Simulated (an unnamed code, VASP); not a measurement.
## HgTe: VASP beside the unnamed code

The input INCAR:

```
PREC = Accurate
ENCUT = 520
EDIFF = 1E-7
ISMEAR = -1
SIGMA = 0.05
LREAL = F
LASPH = T
NELM = 100
ALGO = Normal
ISIF = 2
LWAVE = F
LCHARG = F
GGA = PS
NBANDS = 36
```

KPOINTS

```
Automatic mesh
0
Gamma
  7 7 3
```

POSCAR

```
HgTe
1.0
    4.5925184711      0.0000000000      0.0000000000
   -2.2962592355      3.9772376633      0.0000000000
    0.0000000000      0.0000000000     10.2823174708
Hg Te
3 3
Direct
    0.6838584700      0.0000000000      0.3333333333
    0.0000000000      0.6838584700      0.6666666667
    0.3161415300      0.3161415300      0.0000000000
    0.5144290500      0.0000000000      0.8333333333
    0.0000000000      0.5144290500      0.1666666667
    0.4855709500      0.4855709500      0.5000000000
```

The input input.yaml:

```yaml
crystal:
  lattice:
    - [4.5925184711, 0.0, 0.0]
    - [-2.2962592355, 3.9772376633, 0.0]
    - [0.0, 0.0, 10.2823174708]
  atoms:
    - { symbol: Hg, position: [0.68385847, 0.0, 0.3333333333] }
    - { symbol: Hg, position: [0.0, 0.68385847, 0.6666666667] }
    - { symbol: Hg, position: [0.31614153, 0.31614153, 0.0] }
    - { symbol: Te, position: [0.51442905, 0.0, 0.8333333333] }
    - { symbol: Te, position: [0.0, 0.51442905, 0.1666666667] }
    - { symbol: Te, position: [0.48557095, 0.48557095, 0.5] }
kpoints:
  mp_grid: { grid: [7, 7, 3] }
scf:
  occupations: { method: fermi_dirac, width: 0.05 }
hamiltonian:
  xc: pbesol
  pseudopotentials: { kind: all_electron, lapw: { basis_error: 0.001 } }
output:
  forces: true
  stress: true
  eigenvalues: true
```

Change from the starting cell: volume scaled by 0.96.

Alike in both runs: task single point; functional PBEsol; k mesh 7 × 7 × 3; occupations fermi-dirac, width 0.05 eV; no spin polarisation.

|  | VASP | unnamed code |
| --- | --- | --- |
| version | VASP 6.6.1 | unnamed code |
| potentials or method | VASP PAW PBE potentials, release 64 (Hg, Te), cutoff 520 eV | all-electron LAPW, scalar-relativistic |

VASP gave:

```
gap on the k mesh at the Fermi level (eV) : 0.69
least direct gap on the mesh (eV)         : 0.85
pressure (GPa)                            : 0.2
rms of the force components (eV/Å)        : 0.132
```

Q: Estimate the unnamed code's values.

A: gap on the k mesh at the Fermi level (eV): 0.71; least direct gap on the mesh (eV): 0.86; pressure (GPa): 0.0; rms of the force components (eV/Å): 0.112.

VASP's potentials were made for PBE, not for PBEsol. Atom by atom the forces differ by 0.020 eV/Å (rms over components). The unnamed code ran all-electron here, and VASP with PAW potentials.

Neither program's run includes spin-orbit coupling.

Cost of the runs:

|  | VASP | unnamed code |
| --- | --- | --- |
| wall time | not given | 31 s |
| run on | 1 core | 4 threads |
| processor | AMD EPYC 7R13 | Intel Xeon 6975P-C (Granite Rapids) |
| launch command | `mpirun -np 1 vasp_std > vasp.out` | `dft run input.yaml --threads 4 --pin off --max-ram 12288MiB --backend cpu --events-out ev --progress --plain --runs-dir out` |

Each run was timed once on a host shared with other jobs, which can slow it. A time includes anything else that the run computed. The unnamed code was a development build.
